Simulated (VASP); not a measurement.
Input of a VASP 6.6.1 run:

Contents of INCAR:

```
SYSTEM = SnO
  ALGO = Normal
  EDIFF = 1E-6
  ENCUT = 1340
  GGA = PE
  GGA_COMPAT = .FALSE.
  ISIF = 2
  ISMEAR = -1
  LASPH = .TRUE.
  LCHARG = .FALSE.
  LREAL = .FALSE.
  LWAVE = .FALSE.
  NBANDS = 28
  NELM = 120
  PREC = Accurate
  SIGMA = 0.02
```

The input KPOINTS:

```
k-points
0
G
  6 6 6
  0 0 0
```

Contents of POSCAR:

```
SnO
1.0
    3.6788104198      0.0000000000      0.0000000000
    0.0000000000      3.6788104198      0.0000000000
    0.0000000000      0.0000000000      4.8616843151
Sn O
2 2
Direct
    0.0000000000      0.5000000000      0.2438341314
    0.5000000000      0.0000000000      0.7561658686
    0.5000000000      0.5000000000      0.0000000000
    0.0000000000      0.0000000000      0.0000000000
```

Potentials or basis: VASP PAW PBE potentials, release 64 (Sn_d, O_h).

Command:

```sh
$ cat potpaw_PBE.64/Sn_d/POTCAR potpaw_PBE.64/O_h/POTCAR > POTCAR
$ mpirun -np 1 vasp_std > vasp.out
```

Question: Estimate the band gap on the k mesh.

Answer: Zero (bands 20 and 21 overlap by 0.58 eV).

Question: What does it give for the largest force?

Answer: 0.628 eV/Å.

Question: Predict the pressure.

Answer: 10.2 GPa.

Stress tensor (GPa, compression positive):
```
12.45  0.00  0.00
 0.00 12.45  0.00
 0.00  0.00  5.64
```

Caveat: the cell differs from its parent crystal (epitaxial xy strain -3.0%); the stress differs along the axes, from 6 to 12 GPa; semilocal functionals underestimate gaps, and a narrow one can read as zero; spin-orbit coupling is left out, which moves the levels of the heavy elements.

The PBE single point behind this (4 atoms in its input) needed 8 min of wall time on one MPI rank of Intel Xeon Platinum 8259CL (Skylake/Cascade Lake). The host was shared, so the time is rough.
